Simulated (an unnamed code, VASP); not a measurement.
## Li4MoAs2 in VASP and in the unnamed code

```
CELL_PARAMETERS angstrom
-1.97060 1.97060 6.42692
1.97060 -1.97060 6.42692
1.97060 1.97060 -6.42692
ATOMIC_POSITIONS crystal
Li 0.50000 0.00000 0.50000
Li 0.00000 0.50000 0.50000
Li 0.15331 0.15331 0.00000
Li 0.84669 0.84669 0.00000
Mo 0.00000 0.00000 0.00000
As 0.35377 0.35377 0.00000
As 0.64623 0.64623 0.00000
```

Alike in both runs: task relaxation of cell and atoms; functional PBE; k mesh 6 × 6 × 6; occupations gaussian, width 0.1 eV; no spin polarisation.

|  | VASP | unnamed code |
| --- | --- | --- |
| version | VASP 6.6.1 | unnamed code |
| potentials or method | VASP PAW PBE potentials, release 64 (Li_sv, Mo_sv, As) | scalar-relativistic, plane waves, PAW |
| plane-wave cutoff (eV) | 600 | 420 |
| valence electrons in the cell | 36 | 56 |

```tsv
	VASP	unnamed code	unnamed code less VASP
gap on the k mesh at the Fermi level, each at its own relaxed structure (eV)	none	none	-
relaxed volume (Å³/atom)	19.23	19.29	+0.059
relaxed length of the cell vector where the two differ most in proportion (Å)	7.281	7.308	+0.0263
```

A gap of «none» marks a metal or a gap that the smearing closes. VASP's potentials hold 36 valence electrons a cell and the unnamed code's 56, so a difference there can come from the potentials and not from the codes.

The k mesh is coarse, so the values compare programs but aren't converged. Noted on VASP's run: the cutoff is under 1.25 times that of the potentials, so the pressure is a little rough; the volume moved by over 15 %.

Run times:

- unnamed code: 58 s of wall time on 1 thread of a virtual AMD Turin (Zen 5), started by `dft run input.yaml --threads 1 --pin off --max-ram 2560MiB --backend cpu --events-out ev --progress --plain --runs-dir out`.

Each run was timed once on a host shared with other jobs, which can slow it. The unnamed code's time covers its whole relaxation, of 12 steps. The unnamed code was a development build. These times show the scale of the cost.
